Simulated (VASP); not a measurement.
Here is a VASP 6.6.1 calculation.

File INCAR:

```
SYSTEM = MgO
PREC     = Accurate       ! precision mode
ENCUT    = 520            ! plane-wave cutoff, eV
EDIFF    = 1E-7           ! SCF threshold, eV
ISMEAR   = 0              ! smearing method
SIGMA    = 0.02           ! smearing width, eV
LREAL    = .False.        ! projectors in reciprocal space
LASPH    = .True.         ! aspherical terms in the spheres
NELM     = 60             ! most SCF steps
ALGO     = Normal         ! electronic algorithm
ISIF     = 2              ! what is computed and relaxed
LWAVE    = .False.        ! write WAVECAR
LCHARG   = .True.         ! write CHGCAR
LELF     = .True.         ! ELF
LVHAR    = .True.       
NBANDS   = 11             ! bands
```

The input KPOINTS:

```
Automatic mesh
0
Gamma
  10 10 10
  0 0 0
```

POSCAR

```
MgO
1.0
    0.0000000000      2.0803230000      2.0803230000
    2.0803230000      0.0000000000      2.0803230000
    2.0803230000      2.0803230000      0.0000000000
Mg O
1 1
Direct
    1.0000000000      0.0000000000      0.0000000000
    0.5000000000      0.5000000000      0.5000000000
```

Potentials or basis: VASP PAW LDA potentials, release 64 (Mg, O).

Command:

```sh
$ cat potpaw_LDA.64/Mg/POTCAR potpaw_LDA.64/O/POTCAR > POTCAR
$ mpirun -np 1 vasp_std > vasp.out
```

Problem. Estimate the pressure.

Solution. -1.9 GPa.

Problem. What does it give for the band gap on the k mesh?

Solution. 5.02 eV.

Expect the measured gap to be larger: semilocal functionals such as LDA lack the derivative discontinuity.

The LDA single point behind this (2 atoms in its input) took 7.4 s of wall time on one MPI rank of Intel Xeon Platinum 8375C (Ice Lake). The host was shared, so the time is rough.
